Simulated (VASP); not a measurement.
# Co (P6_3/mmc) in VASP: further runs, part 2 of 2

VASP 6.6.1.

## 4. Single point, PBE

Input file INCAR:

```
ALGO = Normal
EDIFF = 1E-6
ENCUT = 520
GGA = PE
ISIF = 2
ISMEAR = 0
LASPH = True
LCHARG = False
LREAL = False
LWAVE = False
NBANDS = 16
NELM = 100
PREC = Accurate
SIGMA = 0.1
```

Input file KPOINTS:

```
k-points
0
Gamma
  15 15 8
```

Input file POSCAR:

```
Co
1.0
    2.4583936733      0.0000000000      0.0000000000
   -1.2291968366      2.1290313736      0.0000000000
    0.0000000000      0.0000000000      3.9606917934
Co
2
Direct
    0.3333333333      0.6666666667      0.2500000000
    0.6666666667      0.3333333333      0.7500000000
```

Potentials or basis: VASP PAW PBE potentials, release 64 (Co).

Launch:

```sh
cat potpaw_PBE.64/Co/POTCAR > POTCAR
mpirun -np 1 vasp_std > vasp.out
```

OUTCAR:

```text
EDIFF = 1E-6
   ENCUT = 520
   GGA = PE
   ISIF = 2
   ISMEAR = 0
   LASPH = True
   LREAL = False
   NELM = 100
   PREC = Accurate

 ion  position               nearest neighbor table
   1  0.333  0.667  0.250-   2 2.44   2 2.44   2 2.44   2 2.44   2 2.44   2 2.44
   2  0.667  0.333  0.750-   1 2.44   1 2.44   1 2.44   1 2.44   1 2.44   1 2.44

  LATTYP: Found a hexagonal cell.
 ALAT       =     2.4583936733
 C/A-ratio  =     1.6110893208

  Lattice vectors:

 A1 = (   2.4583936733,   0.0000000000,   0.0000000000)
 A2 = (  -1.2291968366,   2.1290313736,   0.0000000000)
 A3 = (   0.0000000000,   0.0000000000,   3.9606917934)

Analysis of symmetry for initial positions (statically):
=====================================================================
 Subroutine PRICEL returns:
 Original cell was already a primitive cell.

 Routine SETGRP: Setting up the symmetry group for a
 hexagonal supercell.

 Subroutine GETGRP returns: Found 24 space group operations
 (whereof 12 operations were pure point group operations)
 out of a pool of 24 trial point group operations.

The static configuration has the point symmetry D_3d.
 The point group associated with its full space group is D_6h.

Analysis of symmetry for dynamics (positions and initial velocities):
=====================================================================
 Subroutine PRICEL returns:
 Original cell was already a primitive cell.

 Routine SETGRP: Setting up the symmetry group for a
 hexagonal supercell.

 Subroutine GETGRP returns: Found 24 space group operations
 (whereof 12 operations were pure point group operations)
 out of a pool of 24 trial point group operations.

The dynamic configuration has the point symmetry D_3d.
 The point group associated with its full space group is D_6h.

 Subroutine INISYM returns: Found 24 space group operations
 (whereof 12 operations are pure point group operations),
 and found     1 'primitive' translations

----------------------------------------------------------------------------------------

                                     Primitive cell

  volume of cell :      20.7302

  direct lattice vectors                    reciprocal lattice vectors
     2.458393673  0.000000000  0.000000000     0.406769677  0.234848582  0.000000000
    -1.229196837  2.129031374  0.000000000     0.000000000  0.469697165  0.000000000
     0.000000000  0.000000000  3.960691793     0.000000000  0.000000000  0.252481145

  length of vectors
     2.458393673  2.458393673  3.960691793     0.469697165  0.469697165  0.252481145

  position of ions in fractional coordinates (direct lattice)
     0.333333333  0.666666667  0.250000000
     0.666666667  0.333333333  0.750000000

  ion indices of the primitive-cell ions
   primitive index   ion index
                 1           1
                 2           2

----------------------------------------------------------------------------------------

 KPOINTS: k-points

Automatic generation of k-mesh.
 Grid dimensions read from file:
 generate k-points for:   15   15    8

 Generating k-lattice:

  Cartesian coordinates                     Fractional coordinates (reciprocal lattice)
     0.027117978  0.015656572  0.000000000     0.066666667  0.000000000  0.000000000
     0.000000000  0.031313144  0.000000000     0.000000000  0.066666667  0.000000000
     0.000000000  0.000000000  0.031560143     0.000000000  0.000000000  0.125000000

  Length of vectors
     0.031313144  0.031313144  0.031560143

  Shift w.r.t. Gamma in fractional coordinates (k-lattice)
     0.000000000  0.000000000  0.000000000

 Subroutine IBZKPT returns following result:
 ===========================================

 Found    135 irreducible k-points:

 Following reciprocal coordinates:
            Coordinates               Weight
  0.000000  0.000000  0.000000      1.000000
  0.066667 -0.000000  0.000000      6.000000
  0.133333 -0.000000  0.000000      6.000000
  0.200000 -0.000000  0.000000      6.000000
  0.266667 -0.000000  0.000000      6.000000
  0.333333 -0.000000  0.000000      6.000000
[... 16 lines left out ...]
  0.333333  0.200000  0.000000     12.000000
  0.400000  0.200000  0.000000      6.000000
 [... further k-points ...]
   k-points           NKPTS =    135   k-points in BZ     NKDIM =    135   number of bands    NBANDS=     16
   number of dos      NEDOS =    301   number of ions     NIONS =      2
   total plane-waves  NPLWV =   9720
   dimension x,y,z NGX =    18 NGY =   18 NGZ =   30
   dimension x,y,z NGXF=    36 NGYF=   36 NGZF=   60
   ions per type =               2
   NGX,Y,Z   is equivalent  to a cutoff of  12.17, 12.17, 12.59 a.u.
   NGXF,Y,Z  is equivalent  to a cutoff of  24.34, 24.34, 25.18 a.u.
 SYSTEM =  unknown system
   PREC   = accura    normal or accurate (medium, high low for compatibility)
   ISTART =      0    job   : 0-new  1-cont  2-samecut
   ICHARG =      2    charge: 1-file 2-atom 10-const
   ISPIN  =      1    spin polarized calculation?
   LNONCOLLINEAR =      F non collinear calculations
   LSORBIT =      F    spin-orbit coupling
   LASPH  =      T    aspherical Exc in radial PAW
   ENCUT  =  520.0 eV  38.22 Ry    6.18 a.u.   4.57  4.57  7.36*2*pi/ulx,y,z
   NELM   =    100;   NELMIN=  2; NELMDL= -5     # of ELM steps
   EDIFF  = 0.1E-05   stopping-criterion for ELM
   LREAL  =      F    real-space projection
   EDIFFG = 0.1E-04   stopping-criterion for IOM
   NSW    =      0    number of steps for IOM
   IBRION =     -1    ionic relax: 0-MD 1-quasi-New 2-CG
   NFREE  =      0    steps in history (QN), initial steepest desc. (CG)
   ISIF   =      2    stress and relaxation
   ISYM   =      2    0-nonsym 1-usesym 2-fastsym
   POTIM  = 0.5000    time-step for ionic-motion
   TEBEG  =    0.0;   TEEND  =   0.0 temperature during run
   PSTRESS=    0.0 pullay stress
   NELECT =      18.0000    total number of electrons
   NUPDOWN=      -1.0000    fix difference up-down
   EMIN   =  10.00;   EMAX   =-10.00  energy-range for DOS
   EFERMI =   0.00;   METHOD = LEGACY
   ISMEAR =     0;   SIGMA  =   0.10  broadening in eV -4-tet -1-fermi 0-gaus
   EFERMI_NEDOS =   21; number of points for ismear=-14 and -15
   IALGO  =     38    algorithm
   IMIX   =      4    mixing-type and parameters
     AMIX     =   0.40;   BMIX     =  1.00
     AMIX_MAG =   1.60;   BMIX_MAG =  1.00
  volume/ion in A,a.u.               =      10.37        69.95
  Fermi-wavevector in a.u.,A,eV,Ry     =   1.561819  2.951411 33.188418  2.439280
  Thomas-Fermi vector in A             =   2.664829
   LORBIT       =      0    0 simple, 1 ext, 2 COOP (PROOUT), +10 PAW based schemes
   GGA     = PE    functional components
   LHFCALC =     F    Hartree Fock is set to
   AEXX    =    0.0000 exact exchange contribution
   IVDW    =     0    specifies the selected vdW correction
   LEPSILON=     F    determine dielectric tensor
   LRPA    =     F    only Hartree local field effects (RPA)
 non-spin polarized calculation
 Gauss-broadening in eV      SIGMA  =   0.10
  energy-cutoff  :      520.00
  volume of cell :       20.73
 maximum number of plane-waves:       578
   NGX =  9   NGY =  9   NGZ = 15

 number of electron      17.9999975 magnetization

 Free energy of the ion-electron system (eV)
  ---------------------------------------------------
  ext. energy  EPLUGINS =         0.00000000
  ---------------------------------------------------
  free energy    TOTEN  =       -13.65360540 eV

  energy without entropy =      -13.62523329  energy(sigma->0) =      -13.63941934

 E-fermi :  10.8621     XC(G=0): -13.6928

 val. band max:       10.8566399727   @ k =   0.3333   0.3333   0.1250
 cond. band min:      10.8634833492   @ k =   0.2000   0.0667   0.3750
 fundamental gap:      0.0068433766
 Fermi energy:        10.8620898132

 k-point     1 :       0.0000    0.0000    0.0000
  band No.  band energies     occupation
      1       1.7293      2.00000
      2       5.9864      2.00000
      3       8.9508      2.00000
      4       8.9749      2.00000
      5       8.9749      2.00000
      6       9.3394      2.00000
[... 8 lines left out ...]
     15      36.3732      0.00000
     16      36.4286      0.00000
[... 419 lines left out ...]
 k-point    24 :       0.4000    0.2000    0.0000
  band No.  band energies     occupation
      1       6.9150      2.00000
      2       6.9318      2.00000
      3       7.0078      2.00000
      4       7.9492      2.00000
      5       8.5989      2.00000
      6       8.8347      2.00000
[... 8 lines left out ...]
     15      22.8586      0.00000
     16      24.8180      0.00000

 [... further k-points ...]

------------------------ aborting loop because EDIFF is reached ----------------------------------------

  FORCE on cell =-STRESS in cart. coord.  units (eV):
  Direction    XX          YY          ZZ          XY          YZ          ZX
  --------------------------------------------------------------------------------------
  -------------------------------------------------------------------------------------
  Total       -0.1879091     -0.1879091     -0.1788814     -0.0000000     -0.0000000      0.0000000
  in kB      -14.5229202    -14.5229202    -13.8251925     -0.0000000     -0.0000000      0.0000000
  external PRESSURE =     -14.2903443 kB  Pullay stress =       0.0000000 kB

 VOLUME and BASIS-vectors are now :
 -----------------------------------------------------------------------------
  energy-cutoff  :      520.00
  volume of cell :       20.73
      direct lattice vectors                 reciprocal lattice vectors
     2.458393673  0.000000000  0.000000000     0.406769677  0.234848582  0.000000000
    -1.229196837  2.129031374  0.000000000     0.000000000  0.469697165  0.000000000
     0.000000000  0.000000000  3.960691793     0.000000000  0.000000000  0.252481145

 POSITION                                       TOTAL-FORCE (eV/Angst)
 -----------------------------------------------------------------------------------
     -0.00000      1.41935      0.99017        -0.000000      0.000000      0.000000
      1.22920      0.70968      2.97052         0.000000     -0.000000      0.000000
 -----------------------------------------------------------------------------------
    total drift:                               -0.000000     -0.000000     -0.000000

  FREE ENERGIE OF THE ION-ELECTRON SYSTEM (eV)
  ---------------------------------------------------
  free  energy   TOTEN  =       -13.6536053984 eV

  energy  without entropy=      -13.6252332865  energy(sigma->0) =      -13.63941934
```

OSZICAR:

```text
N       E                     dE             d eps       ncg     rms          rms(c)
DAV:   1     0.761121611887E+02    0.76112E+02   -0.83960E+03  4384   0.155E+03
DAV:   2    -0.139561682922E+02   -0.90068E+02   -0.82617E+02  4368   0.239E+02
DAV:   3    -0.161883447861E+02   -0.22322E+01   -0.21818E+01  5376   0.523E+01
DAV:   4    -0.162243722473E+02   -0.36027E-01   -0.36016E-01  6024   0.506E+00
DAV:   5    -0.162246349948E+02   -0.26275E-03   -0.26274E-03  5440   0.424E-01    0.148E+01
DAV:   6    -0.140880031521E+02    0.21366E+01   -0.11168E+01  4608   0.716E+01    0.498E+00
DAV:   7    -0.136943237077E+02    0.39368E+00   -0.15896E+00  5048   0.252E+01    0.187E+00
DAV:   8    -0.136596075282E+02    0.34716E-01   -0.19117E-02  6888   0.238E+00    0.623E-01
DAV:   9    -0.136535853183E+02    0.60222E-02   -0.12399E-03  6528   0.450E-01    0.683E-02
DAV:  10    -0.136536045009E+02   -0.19183E-04   -0.83189E-05  5072   0.117E-01    0.362E-02
DAV:  11    -0.136536053984E+02   -0.89746E-06   -0.21067E-06  4864   0.265E-02
   1 F= -.13653605E+02 E0= -.13639419E+02  d E =-.283721E-01
```

stdout:

```text
POSCAR found type information on POSCAR Co
 POSCAR found :  1 types and       2 ions
 scaLAPACK will be used
 LDA part: xc-table for (Slater+PW92), standard interpolation
 POSCAR, INCAR and KPOINTS ok, starting setup
 FFT: planning ... GRIDC
 FFT: planning ... GRID_SOFT
 FFT: planning ... GRID
 WAVECAR not read
 entering main loop
```

Run time: 55 s. Hardware: 1 thread of Intel Xeon 8259CL, shared host; peak memory 0.15 GiB.

Results:

```
Free energy            : -13.6536 eV
Pressure               : -1.4 GPa
Band gap on the k mesh : zero (band 9 reaches 11.22 eV, above the bottom of band 10 at 9.67 eV)
```

Levels at points of the mesh, in eV from the Fermi level:
```csv
k point,band 5,band 6,band 7,band 8,band 9,band 10,band 11,band 12,band 13,band 14
"(0.00, 0.00, 0.00)",-1.89,-1.52,-1.52,-1.15,-1.15,-0.04,0.09,0.09,7.29,22.24
"(0.00, 0.00, 0.50)",-1.97,-1.97,-1.97,-1.97,-0.25,-0.25,-0.25,-0.25,15.87,15.87
```

Caveat: the run has no spin polarisation. Spin polarisation is off, so any magnetic state and its effect on volume and gap are missing.

## 5. Single point, PBE

Input file INCAR:

```
PREC = Accurate
ENCUT = 520
EDIFF = 1E-6
ISMEAR = 0
SIGMA = 0.2
LREAL = F
LASPH = T
NELM = 80
ALGO = Normal
ISIF = 2
LWAVE = F
LCHARG = F
GGA = PE
NBANDS = 16
```

Input file KPOINTS:

```
Automatic mesh
0
Gamma
  15 15 8
```

POSCAR is that of step 4.

Potentials or basis: VASP PAW PBE potentials, release 64 (Co).

Launch:

```sh
cat potpaw_PBE.64/Co/POTCAR > POTCAR
mpirun -np 1 vasp_std > vasp.out
```

OUTCAR:

```text
PREC = Accurate
   ENCUT = 520
   EDIFF = 1E-6
   ISMEAR = 0
   LREAL = F
   LASPH = T
   NELM = 80
   ISIF = 2
   GGA = PE

 ion  position               nearest neighbor table
   1  0.333  0.667  0.250-   2 2.44   2 2.44   2 2.44   2 2.44   2 2.44   2 2.44
   2  0.667  0.333  0.750-   1 2.44   1 2.44   1 2.44   1 2.44   1 2.44   1 2.44

  LATTYP: Found a hexagonal cell.
 ALAT       =     2.4583936733
 C/A-ratio  =     1.6110893208

  Lattice vectors:

[... 193 lines left out ...]
      5       8.9778      2.00000
      6       9.3424      2.00000
[... 433 lines left out ...]
      3       7.0101      2.00000
      4       7.9513      2.00000
      5       8.6040      2.00000
      6       8.8397      2.00000
[... 8 lines left out ...]
     15      22.8590      0.00000
     16      24.8212      0.00000

 [... further k-points ...]
[... 5 lines left out ...]
  --------------------------------------------------------------------------------------
  -------------------------------------------------------------------------------------
  Total       -0.1194186     -0.1194186     -0.1227358     -0.0000000     -0.0000000      0.0000000
  in kB       -9.2294973     -9.2294973     -9.4858749     -0.0000000     -0.0000000      0.0000000
  external PRESSURE =      -9.3149565 kB  Pullay stress =       0.0000000 kB

 VOLUME and BASIS-vectors are now :
 -----------------------------------------------------------------------------
  energy-cutoff  :      520.00
  volume of cell :       20.73
      direct lattice vectors                 reciprocal lattice vectors
     2.458393673  0.000000000  0.000000000     0.406769677  0.234848582  0.000000000
    -1.229196837  2.129031374  0.000000000     0.000000000  0.469697165  0.000000000
     0.000000000  0.000000000  3.960691793     0.000000000  0.000000000  0.252481145

 POSITION                                       TOTAL-FORCE (eV/Angst)
 -----------------------------------------------------------------------------------
     -0.00000      1.41935      0.99017        -0.000000      0.000000      0.000000
      1.22920      0.70968      2.97052         0.000000     -0.000000      0.000000
 -----------------------------------------------------------------------------------
    total drift:                               -0.000000     -0.000000     -0.000000

  FREE ENERGIE OF THE ION-ELECTRON SYSTEM (eV)
  ---------------------------------------------------
  free  energy   TOTEN  =       -13.6957269229 eV

  energy  without entropy=      -13.5831537227  energy(sigma->0) =      -13.63944032
```

stdout:

```text
POSCAR found type information on POSCAR Co
 POSCAR found :  1 types and       2 ions
 scaLAPACK will be used
 LDA part: xc-table for (Slater+PW92), standard interpolation
 POSCAR, INCAR and KPOINTS ok, starting setup
 FFT: planning ... GRIDC
 FFT: planning ... GRID_SOFT
 FFT: planning ... GRID
 WAVECAR not read
 entering main loop
```

Run time: 57 s. Hardware: 1 thread of Intel Xeon 8259CL, shared host; peak memory 0.15 GiB.

Results:

* Free energy: -13.6957 eV
* Pressure: -0.9 GPa
* Band gap on the k mesh: zero (band 9 reaches 11.22 eV, above the bottom of band 10 at 9.67 eV)

Caveat: the run has no spin polarisation. Spin polarisation is off, so any magnetic state and its effect on volume and gap are missing.

## 6. Summary

| smearing | gap on the mesh (eV) | pressure (GPa) |
| --- | --- | --- |
| gaussian 0.01 eV | none | -1.9 |
| gaussian 0.03 eV | none | -1.9 |
| gaussian 0.1 eV | none | -1.4 |
| gaussian 0.2 eV | none | -0.9 |

Alike in all rows: task single point; level PBE; potentials or basis VASP PAW PBE potentials, release 64 (Co); no spin polarisation; cell as given; k mesh 15 × 15 × 8; cutoff (eV) 520.

Every run on the cell as given and a fine mesh finds a metal.

Caveats: the run has no spin polarisation.

Absolute energies hang on the potentials; compare differences alone.
